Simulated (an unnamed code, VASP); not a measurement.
**One calculation of CsSnI3, two programs**

```
Cs Sn I
1.0
     6.28317    0.00000    0.00000
     0.00000    6.28317    0.00000
     0.00000    0.00000    6.28317
Cs Sn I
1 1 3
Direct
  0.00000 0.00000 0.00000
  0.50000 0.50000 0.50000
  0.00000 0.50000 0.50000
  0.50000 0.00000 0.50000
  0.50000 0.50000 0.00000
```

Alike in both runs: task relaxation of cell and atoms; functional LDA; k mesh 6 × 6 × 6; occupations gaussian, width 0.02 eV; no spin polarisation.

|  | VASP | unnamed code |
| --- | --- | --- |
| version | VASP 6.6.1 | unnamed code |
| potentials or method | VASP PAW LDA potentials, release 64 (Cs_sv, Sn_d, I) | scalar-relativistic, plane waves, PAW |
| plane-wave cutoff (eV) | 600 | 420 |
| valence electrons in the cell | 44 | 74 |

|  | VASP | unnamed code | unnamed code less VASP |
| --- | --- | --- | --- |
| gap on the k mesh at the Fermi level, each at its own relaxed structure (eV) | none | none | - |
| relaxed volume (Å³/atom) | 44.01 | 43.96 | -0.050 |
| relaxed length of the cell vector where the two differ most in proportion (Å) | 6.037 | 6.035 | -0.0023 |

LDA's correlation is that of Perdew and Zunger in VASP and of Perdew and Wang (1992) in the unnamed code. A gap of «none» marks a metal or a gap that the smearing closes. VASP's potentials hold 44 valence electrons a cell and the unnamed code's 74, so a difference there can come from the potentials and not from the codes.

Spin-orbit coupling is off throughout.

Run times:

- unnamed code: 54 s of wall time on 2 threads of an Arm Neoverse V1, started by `dft run input.yaml --threads 2 --pin off --max-ram 5120MiB --backend cpu --events-out ev --progress --plain --runs-dir out`.

Each time is that of a single run on a host shared with other jobs, which can slow it. The unnamed code's time covers its whole relaxation, of 6 steps. The unnamed code was a development build. These times show the scale of the cost.
